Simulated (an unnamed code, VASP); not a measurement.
Zn in VASP and in the unnamed code

```
CELL_PARAMETERS angstrom
2.80470 0.00000 0.00000
-1.40235 2.42894 0.00000
0.00000 0.00000 4.94670
ATOMIC_POSITIONS crystal
Zn 0.33333 0.66667 0.25000
Zn 0.66667 0.33333 0.75000
```

Change from the starting cell: strain +0.0525 x Voigt [1, 1, 0, 0, 0, 0], atoms carried along.

Alike in both runs: task single point; functional PBE; k mesh 24 × 24 × 10; occupations gaussian, width 0.15 eV; no spin polarisation.

|  | VASP | unnamed code |
| --- | --- | --- |
| version | VASP 6.6.1 | unnamed code |
| potentials or method | VASP PAW PBE potentials, release 64 (Zn) | scalar-relativistic, plane waves, PAW |
| plane-wave cutoff (eV) | 520 | 420 |
| valence electrons in the cell | 24 | 24 |

|  | VASP | unnamed code | unnamed code less VASP |
| --- | --- | --- | --- |
| gap on the k mesh at the Fermi level (eV) | none | none | - |
| pressure (GPa) | -5.9 | -6.1 | -0.20 |
| traceless stress, the component that is largest in VASP (GPa) | 1.28 | 1.35 | +0.067 |

A gap of «none» marks a metal or a gap that the smearing closes.

How long it took:

|  | VASP | unnamed code |
| --- | --- | --- |
| wall time | not given | 9.7 s |
| run on | 1 core | 1 thread |
| processor | Intel Xeon 8259CL | Arm Neoverse V1 |
| launch command | `mpirun -np 1 vasp_std > vasp.out` | `dft run input.yaml --threads 1 --pin off --max-ram 2560MiB --backend cpu --events-out ev --progress --plain --runs-dir out` |

Each run was timed once on a host shared with other jobs, which can slow it. A run may also have computed things that aren't shown. The unnamed code was a development build.
